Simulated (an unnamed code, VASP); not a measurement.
**Ba2TeS: VASP beside the unnamed code**

Contents of POSCAR:

```
Ba2TeS
1.0
    4.7926763298      0.0000000000      0.0000000000
    0.0000000000      4.7926763298      0.0000000000
    0.0000000000      0.0000000000      6.7839702371
S Ba Te
1 2 1
Direct
    0.0000000000      0.0000000000      0.0000000000
    0.0000000000      0.0000000000      0.5000000000
    0.5000000000      0.5000000000      0.0000000000
    0.5000000000      0.5000000000      0.5000000000
```

Contents of INCAR.step1:

```
PREC = Accurate ; ENCUT = 520
EDIFF = 1E-5 ; ISMEAR = 0
SIGMA = 0.01 ; LREAL = F
LASPH = T ; NELM = 80
ALGO = Normal ; ISIF = 2
LWAVE = T ; LCHARG = F
GGA = PE ; NBANDS = 24
```

File INCAR.step2:

```
PREC = Accurate ; ENCUT = 520
EDIFF = 1E-7 ; ISMEAR = 0
SIGMA = 0.01 ; LREAL = F
LASPH = T ; NELM = 80
ALGO = Normal ; ISIF = 2
LWAVE = F ; LCHARG = F
GGA = PE ; LHFCALC = T
HFSCREEN = 0.2079 ; PRECFOCK = Normal
ISTART = 1 ; NBANDS = 24
```

The input KPOINTS:

```
Automatic mesh
0
Gamma
  4 4 2
```

Input for the unnamed code:

```yaml
crystal:
  lattice:
    - [4.7926763298, 0.0, 0.0]
    - [0.0, 4.7926763298, 0.0]
    - [0.0, 0.0, 6.7839702371]
  atoms:
    - { symbol: S, position: [0.0, 0.0, 0.0] }
    - { symbol: Ba, position: [0.0, 0.0, 0.5] }
    - { symbol: Te, position: [0.5, 0.5, 0.5] }
    - { symbol: Ba, position: [0.5, 0.5, 0.0] }
kpoints:
  mp_grid: { grid: [4, 4, 2] }
  band_path:
    path:
      - [0.0, 0.0, 0.0]
      - [0.0, 0.5, 0.0]
      - [0.5, 0.5, 0.0]
      - [0.0, 0.0, 0.5]
      - [0.0, 0.5, 0.5]
      - [0.5, 0.5, 0.5]
    npoints: 1
hamiltonian:
  xc: hse06
scf:
  occupations: { method: fixed }
  n_extra_bands: 5
output:
  forces: true
  stress: true
  eigenvalues: true
```

Alike in both runs: task single point; functional HSE06; k mesh 4 × 4 × 2; no spin polarisation.

```csv
,VASP,unnamed code
version,VASP 6.6.1,unnamed code
potentials or method,"VASP PAW PBE potentials, release 64 (S, Ba_sv, Te)","plane waves, PAW"
plane-wave cutoff (eV),520,420
occupations,"gaussian, width 0.01 eV",fixed
valence electrons in the cell,32,42
```

|  | VASP | unnamed code | unnamed code less VASP |
| --- | --- | --- | --- |
| gap on the k mesh at the Fermi level (eV) | 2.47 | 2.53 | +0.066 |
| pressure (GPa) | 0.2 | -0.1 | -0.32 |

VASP's potentials hold 32 valence electrons a cell and the unnamed code's 42, so a difference there can come from the potentials and not from the codes. The unnamed code's warnings: stress exchange threshold loose, stress scf threshold loose.

The k mesh is coarse, so the values compare programs but aren't converged. Neither program's run includes spin-orbit coupling.

How long it took:

|  | VASP | unnamed code |
| --- | --- | --- |
| wall time | not given | 97 s |
| run on | 1 core | 4 threads |
| processor | AMD EPYC 9R45 (Zen 5) | Arm Neoverse N1 |
| launch command | `mpirun -np 1 vasp_std > vasp.out` | `dft run input.yaml --threads 4 --pin off --max-ram 3686MiB --backend cpu --events-out ev --progress --plain --runs-dir out` |

Each run was timed once on a host shared with other jobs, which can slow it. A time includes anything else that the run computed. The unnamed code was a development build. These times show the scale of the cost.
